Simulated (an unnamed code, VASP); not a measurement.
# One calculation of Tl2CuO4, two programs

```
Tl Cu O
1.0
    -1.96691    1.96691    5.93389
     1.96691   -1.96691    5.93389
     1.96691    1.96691   -5.93389
Tl Cu O
2 1 4
Cartesian
  0.0000 0.0000 4.1464
  0.0000 0.0000 7.7214
  0.0000 0.0000 0.0000
  1.9669 0.0000 0.0000
  0.0000 1.9669 0.0000
  1.9669 0.0000 2.9669
  0.0000 1.9669 2.9669
```

Alike in both runs: task single point; functional PBE; k mesh 10 × 10 × 10; occupations fermi-dirac, width 0.05 eV; no spin polarisation.

|  | VASP | unnamed code |
| --- | --- | --- |
| version | VASP 6.6.1 | unnamed code |
| potentials or method | VASP PAW PBE potentials, release 64 (Tl_d, Cu, O) | unnamed-code PAW |
| plane-wave cutoff (eV) | 520 | 420 |
| valence electrons in the cell | 61 | 69 |

The unnamed code gave:

```
gap on the k mesh at the Fermi level (eV)                     : none
pressure (GPa)                                                : -0.2
traceless stress, the component that is largest in VASP (GPa) : 0.88
rms of the force components (eV/Å)                            : 0.030
```

Task: Estimate VASP's values.

Result: gap on the k mesh at the Fermi level (eV): none; pressure (GPa): 0.1; traceless stress, the component that is largest in VASP (GPa): 0.59; rms of the force components (eV/Å): 0.021.

Atom by atom the forces differ by 0.009 eV/Å (rms over components). A gap of «none» marks a metal or a gap that the smearing closes. With one functional, cell and mesh, what is left measures potentials, basis and numerics. VASP's potentials hold 61 valence electrons a cell and the unnamed code's 69, so a difference there can come from the potentials and not from the codes.

Neither program's run includes spin-orbit coupling.

How long it took:

- unnamed code: 14 s of wall time on 4 threads of an Arm Neoverse N1, started by `dft run input.yaml --threads 4 --pin off --max-ram 10240MiB --backend cpu --events-out ev --progress --plain --runs-dir out`.

Each run was timed once on a shared host, so it is rough. A run may also have computed things that aren't shown. The unnamed code was a development build.
